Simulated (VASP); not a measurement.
Input of a VASP 6.6.1 run:

File INCAR:

```
PREC = Accurate
ENCUT = 500
EDIFF = 1E-6
ISMEAR = 0
SIGMA = 0.1
LREAL = False
LASPH = True
NELM = 120
ALGO = Normal
ISIF = 2
LWAVE = False
LCHARG = True
GGA = PE
IVDW = 12
LELF = True
LVHAR = True
NBANDS = 17
GGA_COMPAT = False
```

The input KPOINTS:

```
regular mesh
0
Gamma
  4 4 4
```

POSCAR

```
TePb
1.0
    0.0000000000      3.2708969100      3.2708969100
    3.2708969100      0.0000000000      3.2708969100
    3.2708969100      3.2708969100      0.0000000000
Te Pb
1 1
Direct
    0.0000000000      0.0000000000      0.0000000000
    0.5000000000      0.5000000000      0.5000000000
```

Potentials or basis: VASP PAW PBE potentials, release 64 (Te, Pb_d).

Launch:

```bash
$ cat potpaw_PBE.64/Te/POTCAR potpaw_PBE.64/Pb_d/POTCAR > POTCAR
$ mpirun -np 1 vasp_std > vasp.out
```

Q: Estimate the band gap on the k mesh.

A: 0.81 eV.

Q: Predict the dispersion energy per atom.

A: -0.387 eV.

Q: Estimate the pressure.

A: -1.3 GPa.

Caveat: spin-orbit coupling is left out, which moves the levels of the heavy elements. A k mesh can miss the band edges.

The PBE+D3(BJ) single point behind this (2 atoms in its input) took 15 s (wall time) on one MPI rank of Intel Xeon 8481C. The host was shared with other jobs.
